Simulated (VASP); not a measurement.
# WSe2 in VASP: notebook, part 2 of 2

VASP 6.6.1.

### 4 Single point, PBEsol (atoms displaced along a vibrational mode)

Input file INCAR:

```
SYSTEM = WSe2
ALGO = Normal
EDIFF = 1E-6
ENCUT = 500
GGA = PS
GGA_COMPAT = .FALSE.
ISIF = 2
ISMEAR = 0
LASPH = .TRUE.
LCHARG = .FALSE.
LREAL = .FALSE.
LWAVE = .FALSE.
NBANDS = 64
NELM = 120
PREC = Accurate
SIGMA = 0.05
```

Input file KPOINTS:

```
k-points
0
G
  9 9 1
  0 0 0
```

Input file POSCAR:

```
WSe2
1.0
    3.2708209659      0.0000000000      0.0000000000
   -1.6354104830      2.8326140477      0.0000000000
    0.0000000000      0.0000000000     35.7786998159
W Se
4 8
Direct
    0.6666666667      0.3333333333      0.9075873026
    0.6666666667      0.3333333333      0.2771180188
    0.3333333333      0.6666666667      0.7228720143
    0.3333333333      0.6666666667      0.0924237424
    0.3333333333      0.6666666667      0.9499362674
    0.3333333333      0.6666666667      0.3238557126
    0.6666666667      0.3333333333      0.7696783140
    0.6666666667      0.3333333333      0.1392143934
    0.3333333333      0.6666666667      0.8652336934
    0.3333333333      0.6666666667      0.2303140085
    0.6666666667      0.3333333333      0.6761400477
    0.6666666667      0.3333333333      0.0456250530
```

Potentials or basis: VASP PAW PBE potentials, release 64 (W_sv, Se).

The run is started by

```sh
$ cat potpaw_PBE.64/W_sv/POTCAR potpaw_PBE.64/Se/POTCAR > POTCAR
$ mpirun -np 1 vasp_std > vasp.out
```

OUTCAR:

```text
SYSTEM = WSe2
   EDIFF = 1E-6
   ENCUT = 500
   GGA = PS
   ISIF = 2
   ISMEAR = 0
   LASPH = .TRUE.
   LREAL = .FALSE.
   NELM = 120
   PREC = Accurate

 ion  position               nearest neighbor table
   1  0.667  0.333  0.908-   5 2.42   5 2.42   5 2.42   9 2.42   9 2.42   9 2.42
   2  0.667  0.333  0.277-   6 2.52   6 2.52   6 2.52  10 2.52  10 2.52  10 2.52
   3  0.333  0.667  0.723-  11 2.52  11 2.52  11 2.52   7 2.52   7 2.52   7 2.52
   4  0.333  0.667  0.092-   8 2.52   8 2.52   8 2.52  12 2.52  12 2.52  12 2.52
   5  0.333  0.667  0.950-   1 2.42   1 2.42   1 2.42
   6  0.333  0.667  0.324-   2 2.52   2 2.52   2 2.52
   7  0.667  0.333  0.770-   3 2.52   3 2.52   3 2.52
   8  0.667  0.333  0.139-   4 2.52   4 2.52   4 2.52
   9  0.333  0.667  0.865-   1 2.42   1 2.42   1 2.42
  10  0.333  0.667  0.230-   2 2.52   2 2.52   2 2.52
  11  0.667  0.333  0.676-   3 2.52   3 2.52   3 2.52
  12  0.667  0.333  0.046-   4 2.52   4 2.52   4 2.52

  LATTYP: Found a hexagonal cell.
 ALAT       =     3.2708209659
 C/A-ratio  =    10.9387521325

  Lattice vectors:

 A1 = (   3.2708209659,   0.0000000000,   0.0000000000)
 A2 = (  -1.6354104830,   2.8326140477,   0.0000000000)
 A3 = (   0.0000000000,   0.0000000000,  35.7786998159)

Analysis of symmetry for initial positions (statically):
=====================================================================
 Subroutine PRICEL returns:
 Original cell was already a primitive cell.

 Routine SETGRP: Setting up the symmetry group for a
 hexagonal supercell.

 Subroutine GETGRP returns: Found  6 space group operations
 (whereof  6 operations were pure point group operations)
 out of a pool of 24 trial point group operations.

The static configuration has the point symmetry C_3v.

Analysis of symmetry for dynamics (positions and initial velocities):
=====================================================================
 Subroutine PRICEL returns:
[... 145 lines left out ...]
   LEPSILON=     F    determine dielectric tensor
   LRPA    =     F    only Hartree local field effects (RPA)
 non-spin polarized calculation
 Gauss-broadening in eV      SIGMA  =   0.05
  energy-cutoff  :      500.00
  volume of cell :      331.49
 maximum number of plane-waves:      8502
 NGX is ok and might be reduce to    24

 number of electron     103.9999992 magnetization

 Free energy of the ion-electron system (eV)
  ---------------------------------------------------
  ext. energy  EPLUGINS =         0.00000000
  ---------------------------------------------------
  free energy    TOTEN  =       -92.51945542 eV

  energy without entropy =      -92.51945542  energy(sigma->0) =      -92.51945542

 E-fermi :   3.4987     XC(G=0):  -8.2258

 val. band max:        3.2289409325   @ k =   0.0000   0.0000   0.0000
 cond. band min:       3.7951217079   @ k =   0.3333   0.3333   0.0000
 fundamental gap:      0.5661807754
 Fermi energy:         3.4986732187

 k-point     1 :       0.0000    0.0000    0.0000
  band No.  band energies     occupation
      1     -71.1141      2.00000
      2     -71.0201      2.00000
      3     -71.0172      2.00000
      4     -71.0172      2.00000
      5     -35.4510      2.00000
      6     -35.3592      2.00000
[... 793 lines left out ...]
     63       6.5073      0.00000
     64       6.6391      0.00000

------------------------ aborting loop because EDIFF is reached ----------------------------------------

  FORCE on cell =-STRESS in cart. coord.  units (eV):
  Direction    XX          YY          ZZ          XY          YZ          ZX
  --------------------------------------------------------------------------------------
  -------------------------------------------------------------------------------------
  Total        5.1183094      5.1183094     11.2389959     -0.0000000      0.0000000      0.0000000
  in kB       24.7382163     24.7382163     54.3212008     -0.0000000      0.0000000      0.0000000
  external PRESSURE =      34.5992111 kB  Pullay stress =       0.0000000 kB

 VOLUME and BASIS-vectors are now :
 -----------------------------------------------------------------------------
  energy-cutoff  :      500.00
  volume of cell :      331.49
      direct lattice vectors                 reciprocal lattice vectors
     3.270820966  0.000000000  0.000000000     0.305733640  0.176515399  0.000000000
    -1.635410483  2.832614048  0.000000000     0.000000000  0.353030799  0.000000000
     0.000000000  0.000000000 35.778699816     0.000000000  0.000000000  0.027949590

 POSITION                                       TOTAL-FORCE (eV/Angst)
 -----------------------------------------------------------------------------------
      1.63541      0.94420     32.47229         0.000000      0.000000     -0.003171
      1.63541      0.94420      9.91492        -0.000000      0.000000     -0.000573
     -0.00000      1.88841     25.86342         0.000000      0.000000      0.013208
     -0.00000      1.88841      3.30680        -0.000000     -0.000000     -0.012895
     -0.00000      1.88841     33.98748         0.000000     -0.000000      3.583497
     -0.00000      1.88841     11.58714        -0.000000      0.000000      0.062083
      1.63541      0.94420     27.53809         0.000000     -0.000000      0.068745
      1.63541      0.94420      4.98091        -0.000000      0.000000      0.064143
     -0.00000      1.88841     30.95694        -0.000000      0.000000     -3.580344
     -0.00000      1.88841      8.24034         0.000000      0.000000     -0.061135
      1.63541      0.94420     24.19141         0.000000      0.000000     -0.065060
      1.63541      0.94420      1.63241         0.000000      0.000000     -0.068497
 -----------------------------------------------------------------------------------
    total drift:                                0.000000      0.000000      0.000085

  FREE ENERGIE OF THE ION-ELECTRON SYSTEM (eV)
  ---------------------------------------------------
  free  energy   TOTEN  =       -92.5194554241 eV

  energy  without entropy=      -92.5194554241  energy(sigma->0) =      -92.51945542
```

stdout:

```text
POSCAR found type information on POSCAR W Se
 POSCAR found :  2 types and      12 ions
 scaLAPACK will be used
 -----------------------------------------------------------------------------
|                                                                             |
|                                                                             |
|     You enforced a specific xc type in the INCAR file but a different       |
|     I HOPE YOU KNOW WHAT YOU ARE DOING!                                     |
|                                                                             |
 -----------------------------------------------------------------------------

 LDA part: xc-table for (Slater+PW92), standard interpolation
 POSCAR, INCAR and KPOINTS ok, starting setup
 FFT: planning ... GRIDC
 FFT: planning ... GRID_SOFT
 FFT: planning ... GRID
 WAVECAR not read
 entering main loop
```

It took 14 min on 1 thread of Oxide Virtual Turin-like, shared host; peak memory 0.46 GiB.

What came out:

```
Free energy            : -92.5195 eV
Largest force          : 3.583 eV/Å
Band gap on the k mesh : 0.57 eV (least direct gap 0.83 eV)
```

Forces on the atoms (eV/Å):
```
W    0.000  0.000 -0.003
W    0.000  0.000 -0.001
W    0.000  0.000  0.013
W    0.000  0.000 -0.013
Se   0.000  0.000  3.583
Se   0.000  0.000  0.062
Se   0.000  0.000  0.069
Se   0.000  0.000  0.064
Se   0.000  0.000 -3.580
Se   0.000  0.000 -0.061
Se   0.000  0.000 -0.065
Se   0.000  0.000 -0.068
```

Caveat: the cell differs from its parent crystal (atoms displaced along a vibrational mode); there is no dipole correction, which matters where the two faces differ; the PAW data sets were made with another functional, which shifts forces and pressure a little; spin-orbit coupling is left out, which moves the levels of the heavy elements.

### 5 Summary

```csv
cell,gap on the mesh (eV),largest force (eV/Å)
"as given, atomic positions A",1.25,1.08
"as given, atomic positions B",1.06,2.25
"as given, atomic positions C",0.57,3.58
```

Alike in all rows: task single point; level PBEsol; potentials or basis VASP PAW PBE potentials, release 64 (W_sv, Se); no spin polarisation; k mesh 9 × 9 × 1; cutoff (eV) 500; smearing gaussian 0.05 eV.

Caveats: there is no dipole correction, which matters where the two faces differ; the PAW data sets were made with another functional, which shifts forces and pressure a little; spin-orbit coupling is left out, which moves the levels of the heavy elements.

Absolute energies hang on the potentials; compare differences alone.
